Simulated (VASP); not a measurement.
# SiO2 (I4_1/amd) in VASP: electric field gradients with r2SCAN

Aim: the electric field gradients of SiO2 with r2SCAN.

Program: VASP 6.6.1. These are calculated values, not measurements. Logs are shortened: lines on timing, memory, paths and dates and some standing lists are left out, and cuts for length are marked.

### Step 1. The cell of the first run

Symmetry: I4_1/amd, No. 141, tetragonal system. Conventional cell: a = 13.810 Å, b = 13.810 Å, c = 6.434 Å, α = 90.00°, β = 90.00°, γ = 90.00°. Within 2.1 Å of Si (site symmetry m) lie 4 O at 1.59 to 1.62 Å. Si (site symmetry -4m2) has 4 O at 1.61 Å within 2.1 Å. Within 2.1 Å of O (site symmetry 2/m) lie 2 Si at 1.59 Å. O (site symmetry 2) has 2 Si at 1.62 Å within 2.2 Å. O (site symmetry m) has 2 Si at 1.61 Å within 2.1 Å.

### Step 2. Electric field gradients, r2SCAN

Input file POSCAR:

```
SiO2
1.0
   -6.9051866700      6.9051866700      3.2169456750
    6.9051866700     -6.9051866700      3.2169456750
    6.9051866700      6.9051866700     -3.2169456750
Si O
10 20
Direct
    0.9852932500      0.1200208900      0.8652723600
    0.8700208900      0.5047485300      0.6347276400
    0.8700208900      0.2352932500      0.3652723600
    0.7647067500      0.1299791100      0.6347276400
    0.4952514700      0.1299791100      0.3652723600
    0.2547485300      0.1200208900      0.1347276400
    0.8799791100      0.7452514700      0.8652723600
    0.8799791100      0.0147067500      0.1347276400
    0.5000000000      0.5000000000      0.0000000000
    0.2500000000      0.7500000000      0.5000000000
    0.8750000000      0.1250000000      0.7500000000
    0.8750000000      0.6250000000      0.7500000000
    0.8750000000      0.1250000000      0.2500000000
    0.3750000000      0.1250000000      0.2500000000
    0.9044180000      0.0955820000      0.0000000000
    0.8455820000      0.3455820000      0.6911640000
    0.6544180000      0.1544180000      0.3088360000
    0.0955820000      0.9044180000      0.0000000000
    0.8455820000      0.1544180000      0.5000000000
    0.9044180000      0.9044180000      0.8088360000
    0.0955820000      0.0955820000      0.1911640000
    0.6544180000      0.3455820000      0.5000000000
    0.2606071100      0.3562575200      0.9043495900
    0.1062575200      0.7019079300      0.5956504100
    0.1062575200      0.5106071100      0.4043495900
    0.4893928900      0.8937424800      0.5956504100
    0.2980920700      0.8937424800      0.4043495900
    0.4519079300      0.3562575200      0.0956504100
    0.6437424800      0.5480920700      0.9043495900
    0.6437424800      0.7393928900      0.0956504100
```

Input file INCAR.step1:

```
PREC = Accurate ; ENCUT = 520
ISMEAR = -1 ; SIGMA = 0.02
LREAL = Auto ; LASPH = T
NELM = 80 ; NBANDS = 101
GGA = PE ; ALGO = Normal
EDIFF = 1E-4 ; LWAVE = T
LCHARG = F ; LUSENCCL = F
```

Input file INCAR.step2:

```
PREC = Accurate ; ENCUT = 520
EDIFF = 1E-8 ; ISMEAR = -1
SIGMA = 0.02 ; LREAL = Auto
LASPH = T ; NELM = 80
ALGO = Normal ; ISIF = 2
LWAVE = F ; LCHARG = F
METAGGA = R2SCAN ; LMIXTAU = T
LEFG = T ; NBANDS = 101
ISTART = 1 ; LUSENCCL = F
```

Input file KPOINTS:

```
Automatic mesh
0
Gamma
  4 4 4
```

Potentials or basis: VASP PAW PBE potentials, release 64 (Si, O).

Launch:

```bash
$ cat potpaw_PBE.64/Si/POTCAR potpaw_PBE.64/O/POTCAR > POTCAR
$ cp INCAR.step1 INCAR
$ mpirun -np 1 vasp_std > vasp.out
$ cp INCAR.step2 INCAR
$ mpirun -np 1 vasp_std > vasp.out
```

OUTCAR:

```text
PREC = Accurate
   ENCUT = 520
   EDIFF = 1E-8
   ISMEAR = -1
   LREAL = Auto
   LASPH = T
   NELM = 80
   ISIF = 2
   METAGGA = R2SCAN
   ISTART = 1

 ion  position               nearest neighbor table
   1  0.985  0.120  0.865-  11 1.59  23 1.61  20 1.62  15 1.62   7 3.05   8 3.05   9 3.07
   2  0.870  0.505  0.635-  12 1.59  24 1.61  16 1.62  22 1.62   4 3.05   5 3.05  10 3.07
   3  0.870  0.235  0.365-  13 1.59  25 1.61  19 1.62  17 1.62   5 3.05   4 3.05  10 3.07
   4  0.765  0.130  0.635-  11 1.59  26 1.61  19 1.62  16 1.62   2 3.05   3 3.05  10 3.07
   5  0.495  0.130  0.365-  14 1.59  27 1.61  17 1.62  22 1.62   3 3.05   2 3.05  10 3.07
   6  0.255  0.120  0.135-  14 1.59  28 1.61  21 1.62  18 1.62   8 3.05   7 3.05   9 3.07
   7  0.880  0.745  0.865-  12 1.59  29 1.61  20 1.62  18 1.62   1 3.05   6 3.05   9 3.07
   8  0.880  0.015  0.135-  13 1.59  30 1.61  21 1.62  15 1.62   6 3.05   1 3.05   9 3.07
   9  0.500  0.500  0.000-  23 1.61  28 1.61  29 1.61  30 1.61   6 3.07   7 3.07   8 3.07   1 3.07

  10  0.250  0.750  0.500-  24 1.61  25 1.61  26 1.61  27 1.61   2 3.07   5 3.07   4 3.07   3 3.07

  11  0.875  0.125  0.750-   1 1.59   4 1.59
  12  0.875  0.625  0.750-   2 1.59   7 1.59
  13  0.875  0.125  0.250-   3 1.59   8 1.59
  14  0.375  0.125  0.250-   5 1.59   6 1.59
  15  0.904  0.096  0.000-   1 1.62   8 1.62
  16  0.846  0.346  0.691-   2 1.62   4 1.62
[... 12 lines left out ...]
  29  0.644  0.548  0.904-   9 1.61   7 1.61
  30  0.644  0.739  0.096-   9 1.61   8 1.61

  LATTYP: Found a body centered tetragonal cell.
 ALAT       =    13.8103733400
 C/A-ratio  =     0.4658738176

  Lattice vectors:

 A1 = (  -6.9051866700,   6.9051866700,   3.2169456750)
 A2 = (   6.9051866700,  -6.9051866700,   3.2169456750)
 A3 = (   6.9051866700,   6.9051866700,  -3.2169456750)

Analysis of symmetry for initial positions (statically):
=====================================================================
 Subroutine PRICEL returns:
 Original cell was already a primitive cell.

 Routine SETGRP: Setting up the symmetry group for a
 body centered tetragonal supercell.

 Subroutine GETGRP returns: Found 16 space group operations
 (whereof  8 operations were pure point group operations)
 out of a pool of 16 trial point group operations.

The static configuration has the point symmetry D_2d.
 The point group associated with its full space group is D_4h.

[... 1450 lines left out ...]
  FORCE on cell =-STRESS in cart. coord.  units (eV):
  Direction    XX          YY          ZZ          XY          YZ          ZX
  --------------------------------------------------------------------------------------
  -------------------------------------------------------------------------------------
  Total        0.6568006      0.6568006      0.7995385      0.0000000      0.0000000      0.0000000
  in kB        1.7151004      1.7151004      2.0878312      0.0000000      0.0000000      0.0000000
  external PRESSURE =       1.8393440 kB  Pullay stress =       0.0000000 kB

 VOLUME and BASIS-vectors are now :
 -----------------------------------------------------------------------------
  energy-cutoff  :      520.00
  volume of cell :      613.56
      direct lattice vectors                 reciprocal lattice vectors
    -6.905186670  6.905186670  3.216945675     0.000000000  0.072409339  0.155426933
     6.905186670 -6.905186670  3.216945675     0.072409339  0.000000000  0.155426933
     6.905186670  6.905186670 -3.216945675     0.072409339  0.072409339  0.000000000

 POSITION                                       TOTAL-FORCE (eV/Angst)
 -----------------------------------------------------------------------------------
      0.00000     11.94973      0.77220         0.000000      0.000740     -0.015440
      1.86064      6.90519      2.38067        -0.000740     -0.000000     -0.015440
     -1.86064      6.90519      2.38067         0.000740      0.000000     -0.015440
      0.00000      8.76583      0.83627        -0.000000     -0.000740      0.015440
      0.00000      5.04455      0.83627         0.000000      0.000740      0.015440
      0.00000      1.86064      0.77220        -0.000000     -0.000740     -0.015440
[... 22 lines left out ...]
      5.58422      6.90519      0.92482         0.002311      0.000000     -0.022372
      1.32097      0.00000      4.14177        -0.002311     -0.000000     -0.022372
 -----------------------------------------------------------------------------------
    total drift:                                0.000000     -0.000000     -0.000000

  FREE ENERGIE OF THE ION-ELECTRON SYSTEM (eV)
  ---------------------------------------------------
  free  energy   TOTEN  =      -297.0351442118 eV

  energy  without entropy=     -297.0351442118  energy(sigma->0) =     -297.03514421

 Electric field gradients (V/A^2)
---------------------------------------------------------------------
 ion       V_xx      V_yy      V_zz      V_xy      V_xz      V_yz
---------------------------------------------------------------------
   1       8.768    -8.833     0.065     0.000     0.000     1.254
   2      -8.833     8.768     0.065     0.000    -1.253    -0.000
   3      -8.833     8.768     0.065     0.000     1.254     0.000
   4       8.768    -8.833     0.065     0.000     0.000     1.254
   5       8.768    -8.833     0.065     0.000    -0.000    -1.253
   6       8.768    -8.833     0.065     0.000    -0.000    -1.253
[... 22 lines left out ...]
  29       9.493   -52.496    43.004    -0.000   -57.965     0.000
  30       9.493   -52.496    43.004    -0.000    57.966     0.000
---------------------------------------------------------------------

 Electric field gradients after diagonalization (V/A^2)
 (convention: |V_zz| > |V_xx| > |V_yy|)
----------------------------------------------------------------------
 ion       V_xx      V_yy      V_zz     asymmetry (V_yy - V_xx)/ V_zz
----------------------------------------------------------------------
   1       8.768     0.238    -9.006       0.947
   2       8.768     0.238    -9.006       0.947
   3       8.768     0.238    -9.006       0.947
   4       8.768     0.238    -9.006       0.947
   5       8.768     0.238    -9.006       0.947
   6       8.768     0.238    -9.006       0.947
[... 22 lines left out ...]
  29     -52.496   -34.090    86.586       0.213
  30     -52.496   -34.091    86.587       0.213
----------------------------------------------------------------------

           NMR quadrupolar parameters

 Cq : quadrupolar parameter    Cq=e*Q*V_zz/h
 eta: asymmetry parameters     (V_yy - V_xx)/ V_zz
 Q  : nuclear electric quadrupole moment in mb (millibarn)
----------------------------------------------------------------------
 ion       Cq(MHz)       eta       Q (mb)
----------------------------------------------------------------------
   1      -0.022       0.947       1.000
   2      -0.022       0.947       1.000
   3      -0.022       0.947       1.000
   4      -0.022       0.947       1.000
   5      -0.022       0.947       1.000
   6      -0.022       0.947       1.000
[... 22 lines left out ...]
  29       0.209       0.213       1.000
  30       0.209       0.213       1.000
----------------------------------------------------------------------
```

OUTCAR.step1:

```text
PREC = Accurate
   ENCUT = 520
   ISMEAR = -1
   LREAL = Auto
   LASPH = T
   NELM = 80
[... 1535 lines left out ...]
      0.00000      5.04455      0.83627        -0.000000      0.062262      0.041604
      0.00000      1.86064      0.77220         0.000000     -0.062262     -0.041604
[... 22 lines left out ...]
      5.58422      6.90519      0.92482        -0.270969     -0.000000     -0.227775
      1.32097      0.00000      4.14177         0.270969     -0.000000     -0.227775
 -----------------------------------------------------------------------------------
    total drift:                                0.000000     -0.000000     -0.000000

  FREE ENERGIE OF THE ION-ELECTRON SYSTEM (eV)
  ---------------------------------------------------
  free  energy   TOTEN  =      -236.5405020287 eV

  energy  without entropy=     -236.5405020287  energy(sigma->0) =     -236.54050203
```

OSZICAR.step1:

```text
N       E                     dE             d eps       ncg     rms          rms(c)
DAV:   1     0.131942425450E+04    0.13194E+04   -0.77488E+04  2650   0.138E+03
DAV:   2    -0.114765313923E+03   -0.14342E+04   -0.13921E+04  3351   0.339E+02
DAV:   3    -0.266608585106E+03   -0.15184E+03   -0.15121E+03  3132   0.118E+02
DAV:   4    -0.269677256134E+03   -0.30687E+01   -0.30609E+01  3172   0.186E+01
DAV:   5    -0.269759816515E+03   -0.82560E-01   -0.82470E-01  3156   0.282E+00    0.468E+01
DAV:   6    -0.236779361279E+03    0.32980E+02   -0.14164E+02  3004   0.355E+01    0.219E+01
DAV:   7    -0.236677683087E+03    0.10168E+00   -0.43013E+00  3396   0.556E+00    0.805E+00
DAV:   8    -0.236554649888E+03    0.12303E+00   -0.22919E-01  3116   0.200E+00    0.319E+00
DAV:   9    -0.236528095753E+03    0.26554E-01   -0.13438E-01  3172   0.135E+00    0.616E-01
DAV:  10    -0.236538533826E+03   -0.10438E-01   -0.20332E-02  2900   0.556E-01    0.241E-01
DAV:  11    -0.236539557644E+03   -0.10238E-02   -0.60629E-03  2948   0.314E-01    0.753E-02
DAV:  12    -0.236540491137E+03   -0.93349E-03   -0.19117E-03  2812   0.158E-01    0.644E-02
DAV:  13    -0.236540502029E+03   -0.10891E-04   -0.27509E-04  2348   0.855E-02
   1 F= -.23654050E+03 E0= -.23654050E+03  d E =-.710754E-12
```

Wall time 9.3 min (1 × NVIDIA H100 80GB with 1 thread of AMD EPYC 7R13 (Zen 3), shared host); peak memory 2.1 GiB.

What came out:

| Item | Value |
| --- | --- |
| Free energy | -297.0351 eV |
| Pressure | 0.2 GPa |
| Largest force | 0.022 eV/Å |
| Band gap on the k mesh | 6.42 eV |
| Largest electric field gradient by atom | Si -9.0, -12.5 (each value once); O +97.1, +85.7, +86.6 (each value once) V/Å² |

Forces on the atoms (eV/Å):
```
Si   0.000  0.001 -0.015
Si  -0.001  0.000 -0.015
Si   0.001  0.000 -0.015
Si   0.000 -0.001  0.015
Si   0.000  0.001  0.015
Si   0.000 -0.001 -0.015
Si   0.001  0.000  0.015
Si  -0.001  0.000  0.015
Si   0.000  0.000  0.000
Si   0.000  0.000  0.000
O    0.000  0.000  0.000
O    0.000  0.000  0.000
O    0.000  0.000  0.000
O    0.000  0.000  0.000
O    0.014 -0.014  0.000
O    0.014  0.014  0.000
O   -0.014 -0.014  0.000
O   -0.014  0.014  0.000
O   -0.014  0.014  0.000
O   -0.014 -0.014  0.000
O    0.014  0.014  0.000
O    0.014 -0.014  0.000
O    0.000  0.002  0.022
O   -0.002  0.000  0.022
O    0.002  0.000  0.022
O    0.000 -0.002 -0.022
O    0.000  0.002 -0.022
O    0.000 -0.002  0.022
O    0.002  0.000 -0.022
O   -0.002  0.000 -0.022
```

Electric field gradients, principal values (V/Å²):
```csv
atom,least,middle,greatest (by size)
1 Si,0.238,8.768,-9.006
2 Si,0.238,8.768,-9.006
3 Si,0.238,8.768,-9.006
4 Si,0.238,8.768,-9.006
5 Si,0.238,8.768,-9.006
6 Si,0.238,8.768,-9.006
7 Si,0.238,8.768,-9.006
8 Si,0.238,8.768,-9.006
9 Si,6.242,6.242,-12.484
10 Si,6.242,6.242,-12.484
11 O,-46.339,-50.716,97.055
12 O,-46.339,-50.716,97.055
13 O,-46.339,-50.716,97.055
14 O,-46.339,-50.716,97.055
15 O,-30.951,-54.779,85.731
16 O,-30.952,-54.779,85.731
17 O,-30.952,-54.779,85.731
18 O,-30.952,-54.780,85.732
19 O,-30.951,-54.779,85.731
20 O,-30.952,-54.779,85.731
21 O,-30.952,-54.779,85.731
22 O,-30.952,-54.780,85.732
23 O,-34.091,-52.496,86.587
24 O,-34.090,-52.496,86.586
25 O,-34.091,-52.496,86.587
26 O,-34.091,-52.496,86.587
27 O,-34.090,-52.496,86.586
28 O,-34.090,-52.496,86.586
29 O,-34.090,-52.496,86.586
30 O,-34.091,-52.496,86.587
```

Caveat: without QUAD_EFG the Cq values of the log hold for a quadrupole moment of 1 mb, not for the nuclei; the PAW data sets were made with another functional, which shifts forces and pressure a little.
